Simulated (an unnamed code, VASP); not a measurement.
One calculation of InAg3, two programs

```
In Ag
1.0
     4.14400    0.02072    0.02072
     0.02072    4.14400    0.02072
     0.02072    0.02072    4.14400
In Ag
1 3
Cartesian
  0.0000 0.0000 0.0000
  0.0207 2.0824 2.0824
  2.0824 0.0207 2.0824
  2.0824 2.0824 0.0207
```

Change from the starting cell: equal xy, yz and zx shear strains of +1 %, crystal datasets.

Alike in both runs: task electric field gradients; functional PBEsol; k mesh 9 × 9 × 9; occupations fermi-dirac, width 0.05 eV; no spin polarisation.

```csv
,VASP,unnamed code
version,VASP 6.6.1,unnamed code
potentials or method,"VASP PAW PBE potentials, release 64 (In_d, Ag), cutoff 520 eV","all-electron PAW with datasets made for the crystal, scalar-relativistic"
```

The unnamed code gave:

| Property | Result |
| --- | --- |
| pressure (GPa) | -0.3 |
| traceless stress, the component that is largest in VASP (GPa) | -0.20 |
| size of Vzz on the site where it differs most (V/Å²) | 37.5 |

**Question.** Estimate VASP's values.

**Answer.** Pressure (GPa): -0.3; traceless stress, the component that is largest in VASP (GPa): -0.20; size of Vzz on the site where it differs most (V/Å²): 24.5.

VASP's potentials were made for PBE, not for PBEsol. The unnamed code ran all-electron here, and VASP with PAW potentials.

Time and hardware:

|  | VASP | unnamed code |
| --- | --- | --- |
| wall time | not given | 29 s |
| run on | 1 core | 1 thread |
| processor | Intel Xeon Platinum 8259CL (Skylake/Cascade Lake) | Arm Neoverse V2 |
| launch command | `mpirun -np 1 vasp_std > vasp.out` | `dft run input.yaml --threads 1 --pin off --max-ram 4096MiB --backend cpu --events-out ev --progress --plain --runs-dir out` |

Each run was timed once on a host shared with other jobs, which can slow it. A run may also have computed things that aren't shown. The unnamed code was a development build.
